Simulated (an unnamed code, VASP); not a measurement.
# AlGa3N4 in VASP and in the unnamed code

```
Al Ga N
1.0
     4.19182   -0.24616   -0.24616
    -0.24616    4.19182   -0.24616
    -0.24616   -0.24616    4.19182
Al Ga N
1 3 4
Direct
  0.00000 0.00000 0.00000
  0.50000 0.50000 0.00000
  0.50000 0.00000 0.50000
  0.00000 0.50000 0.50000
  0.75481 0.75481 0.24519
  0.75481 0.24519 0.75481
  0.24519 0.75481 0.75481
  0.24519 0.24519 0.24519
```

Alike in both runs: task single point; functional LDA; k mesh 6 × 6 × 6; occupations gaussian, width 0.05 eV; no spin polarisation.

```csv
,VASP,unnamed code
version,VASP 6.6.1,unnamed code
potentials or method,"VASP PAW LDA potentials, release 64 (Al, Ga_d, N), cutoff 520 eV","scalar-relativistic, plane waves, PAW"
valence electrons in the cell,62,62
```

```tsv
	VASP	unnamed code	unnamed code less VASP
gap on the k mesh at the Fermi level (eV)	2.60	2.62	+0.015
least direct gap on the mesh (eV)	2.60	2.62	+0.015
rms of the force components (eV/Å)	4.263	4.194	-0.0692
```

LDA's correlation is that of Perdew and Zunger in VASP and of Perdew and Wang (1992) in the unnamed code. Atom by atom the forces differ by 0.072 eV/Å (rms over components).

Cost of the runs:

|  | VASP | unnamed code |
| --- | --- | --- |
| wall time | not given | 5.7 s |
| run on | 1 core | 2 threads |
| processor | Intel Xeon 6975P-C (Granite Rapids) | Arm Neoverse V2 |
| launch command | `mpirun -np 1 vasp_std > vasp.out` | `dft run input.yaml --threads 2 --pin off --max-ram 4096MiB --backend cpu --events-out ev --progress --plain --runs-dir out` |

Each run was timed once on a host shared with other jobs, which can slow it. A run may also have computed things that aren't shown. The unnamed code was a development build.
